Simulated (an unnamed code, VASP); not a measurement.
# TiO2: VASP beside the unnamed code

```
Ti O
1.0
     5.14500    0.00000    0.00000
     0.00000    9.18500    0.00000
     0.00000    0.00000    5.44700
Ti O
8 16
Direct
  0.13852 0.12895 0.90529
  0.63852 0.37105 0.09471
  0.86148 0.62895 0.59471
  0.36148 0.87105 0.40529
  0.86148 0.87105 0.09471
  0.36148 0.62895 0.90529
  0.13852 0.37105 0.40529
  0.63852 0.12895 0.59471
  0.46473 0.23012 0.89013
  0.96473 0.26988 0.10987
  0.53527 0.73012 0.60987
  0.03527 0.76988 0.39013
  0.53527 0.76988 0.10987
  0.03527 0.73012 0.89013
  0.46473 0.26988 0.39013
  0.96473 0.23012 0.60987
  0.81798 0.01004 0.85032
  0.31798 0.48996 0.14968
  0.18202 0.51004 0.64968
  0.68202 0.98996 0.35032
  0.18202 0.98996 0.14968
  0.68202 0.51004 0.85032
  0.81798 0.48996 0.35032
  0.31798 0.01004 0.64968
```

Alike in both runs: functional r2SCAN; k mesh 5 × 3 × 4; occupations fermi-dirac, width 0.01 eV; no spin polarisation.

The unnamed code relaxed the structure, and its values are those at the end. VASP's run is a single point on that final structure, the one shown.

```csv
,VASP,unnamed code
version,VASP 6.6.1,unnamed code
potentials or method,"VASP PAW PBE potentials, release 64 (Ti_sv, O)","plane-wave PAW, scalar-relativistic"
plane-wave cutoff (eV),520,500
valence electrons in the cell,192,192
```

The unnamed code gave:

* gap on the k mesh at the Fermi level (eV): 2.73
* pressure (GPa): -0.1
* rms of the force components (eV/Å): 0.005

Problem. What did VASP give for the same quantities?

Solution. gap on the k mesh at the Fermi level (eV): 2.75; pressure (GPa): 1.2; rms of the force components (eV/Å): 0.046.

VASP's potentials were made for PBE, not for r2SCAN. The unnamed code's warnings: stress scf threshold loose.

How long it took:

- unnamed code: 125 s of wall time on 4 threads of an Arm Neoverse V2, started by `dft run input.yaml --threads 4 --pin off --max-ram 8192MiB --backend cpu --events-out ev --progress --plain --runs-dir out`.

Each run was timed once on a host shared with other jobs, which can slow it. The unnamed code's time covers its whole relaxation, of 7 steps. The unnamed code was a development build. These times show the scale of the cost.
